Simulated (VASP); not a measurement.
Al8GeP7 (a cell with a defect): single point with PBEsol

The system is Al8GeP7 (a cell with a defect).

```
Al P Ge
1.0
     7.72334    0.00000    0.00000
     0.00000    6.68861    0.00000
     0.00000    0.00000    6.33799
Al P Ge
8 7 1
Cartesian
  0.0177 2.2049 0.0079
  3.8249 2.2177 0.0160
  1.9280 5.5506 6.3349
  5.8083 5.5869 6.3221
  1.9393 1.1216 3.1870
  7.7044 4.4790 3.2058
  5.7898 1.1040 3.1689
  3.8819 4.4875 3.1598
  0.0116 2.2330 2.3584
  1.9359 5.5915 2.3510
  5.7803 5.5925 2.3832
  1.8953 1.0892 5.5388
  0.0008 4.4417 5.5406
  5.7472 1.1024 5.5399
  3.8663 4.4819 5.5058
  3.8543 2.1893 2.3560
```

| Property | Result |
| --- | --- |
| Program | VASP 6.6.1 |
| Task | single point |
| Functional | PBEsol |
| Potentials or basis | VASP PAW PBE potentials, release 64 (Al, P, Ge_d) |
| Cutoff | 520 eV |
| k mesh | 2 × 2 × 2, shifted |
| Occupations | tetrahedron |
| Spin | collinear spin |
| Starting moments | [0.0, 0.2, 0.0, 0.0, 0.2, 0.0, 0.2, 0.2, 0.0, 0.0, 0.0, 0.0, 0.0, 0.0, 0.0, 0.2] μB |
| Dipole correction | no |
| Charge | 6 |
| Further INCAR settings | LREAL = Auto; ALGO = Normal; EDIFF = 1e-06; NBANDS = 54; NELECT = 67.0 |

| Property | Result |
| --- | --- |
| Largest force | 2.223 eV/Å |
| Net moment | 1.00 μB per cell |
| Site moments | Al +0.01; P +0.02, +0.05, +0.08, +0.03 (each value once); Ge +0.11 μB |
| Valence electrons inside the program's atomic spheres | Al 0.71, 0.72, 0.73, 0.70 (each value once); P 2.43, 2.45 (each value once); Ge 12.32 |

Forces in eV/Å, atoms in the order of the input:
```
Al  -0.426  0.233  0.062
Al  -0.057  0.310 -2.201
Al  -0.106 -0.077 -0.032
Al   0.125 -0.298  0.251
Al  -1.660 -0.846  0.688
Al   0.160  0.002 -0.165
Al   1.624 -0.467  0.754
Al  -0.233  1.190  0.417
P   -0.122  0.042 -0.092
P   -0.023 -0.299 -0.095
P    0.153 -0.257 -0.603
P    0.404  0.052  0.111
P   -0.066  0.084  0.185
P    0.072  0.424  0.112
P    0.011 -0.418  0.242
Ge   0.146  0.324  0.367
```

Levels at points of the mesh, in eV from the Fermi level:
Spin up:
```
           k point  band 31  band 32  band 33  band 34  band 35  band 36  band 37  band 38
(0.25, 0.25, 0.25)    -0.48    -0.28    -0.16    -0.10     0.09     0.35     0.60     3.70
```
Spin down:
| k point | band 29 | band 30 | band 31 | band 32 | band 33 | band 34 | band 35 | band 36 | band 37 | band 38 |
| --- | --- | --- | --- | --- | --- | --- | --- | --- | --- | --- |
| (0.25, 0.25, 0.25) | -0.82 | -0.47 | -0.39 | -0.22 | -0.07 | 0.02 | 0.21 | 0.44 | 0.69 | 3.75 |

It took 3.2 min on 1 thread of Intel Xeon 8481C, on a shared host, peak memory 0.51 GiB.

Caveat: the cell carries a net charge on a neutralising background, which shifts energy and pressure; the cell is charged against a uniform background, so pressure and absolute levels hang on convention; the PAW data sets were made with another functional, which shifts forces and pressure a little.
